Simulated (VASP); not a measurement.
A run of VASP 6.6.1 is set up as follows.

Contents of INCAR:

```
  PREC = Accurate
  ENCUT = 520
  EDIFF = 1E-7
  ISMEAR = 0
  SIGMA = 0.1
  LREAL = Auto
  LASPH = T
  NELM = 80
  ALGO = Normal
  ISIF = 2
  LWAVE = F
  LCHARG = F
  GGA = PS
  NBANDS = 114
```

Contents of KPOINTS:

```
Automatic mesh
0
Gamma
  1 1 1
```

POSCAR

```
La4BrCl3O4
1.0
    8.1187765177      0.0000000000      0.0000000000
    0.0000000000      8.1187765177      0.0000000000
    0.0000000000      0.0000000000      8.1187765177
Br Cl La O
2 6 8 8
Direct
    1.0559015858      0.5969834235      0.5039288852
    0.3987113074      0.4496033352      0.3208868965
    0.2056006833      0.1493079650     -0.1511752414
    0.0396163140     -0.0027167887      0.5306704761
    0.5554363998      0.5262135238      0.0320452225
    0.0158363763      0.6328428906      0.8806265309
    0.7227320505      0.4897017416      0.6247417932
    0.4187708570      0.7174669714      0.6932553184
    0.6533437629      0.7215238635      0.2814193734
    0.6300135234      0.1531082913      0.1891110066
    0.3569664707      0.4233982784      0.7883233374
    0.7622239615      0.8081954203      0.8401348387
    0.0304172679      0.2843077396      0.3592110207
    0.8541272179      0.3495771800      0.9208894941
    0.0394858756      0.7450373818      0.2073452812
    0.4780680921      0.0844954900      0.6163339992
    0.7723641593      0.2660217331      0.3798159727
   -0.0764324524      0.1652167660      0.1233038005
    0.2742107749      0.7039281088      0.1318600158
    0.6488520762      0.1291860908      0.8137366493
    0.2583108422      0.3138917538      0.5899031695
    0.5247061538      0.9672240618      0.3723056046
    0.8977509092      0.4889338919      0.1310915503
    0.7601291878      0.8646400088      0.0688494133
```

Potentials or basis: VASP PAW PBE potentials, release 64 (Br, Cl, La, O).

Launch:

```bash
$ cat potpaw_PBE.64/Br/POTCAR potpaw_PBE.64/Cl/POTCAR potpaw_PBE.64/La/POTCAR potpaw_PBE.64/O/POTCAR > POTCAR
$ mpirun -np 1 vasp_gam > vasp.out
```

(1) What does it give for the pressure?

(2) Predict the largest force.

## Answers

(1) 6.0 GPa.

(2) 5.267 eV/Å.

Caveat: the k points lie up to 0.77 Å⁻¹ apart; the PAW data sets were made with another functional, which shifts forces and pressure a little.

The PBEsol single point behind this (24 atoms in its input) took 3.1 min on one MPI rank of Intel Xeon 6975P-C (Granite Rapids). The host was shared with other jobs.
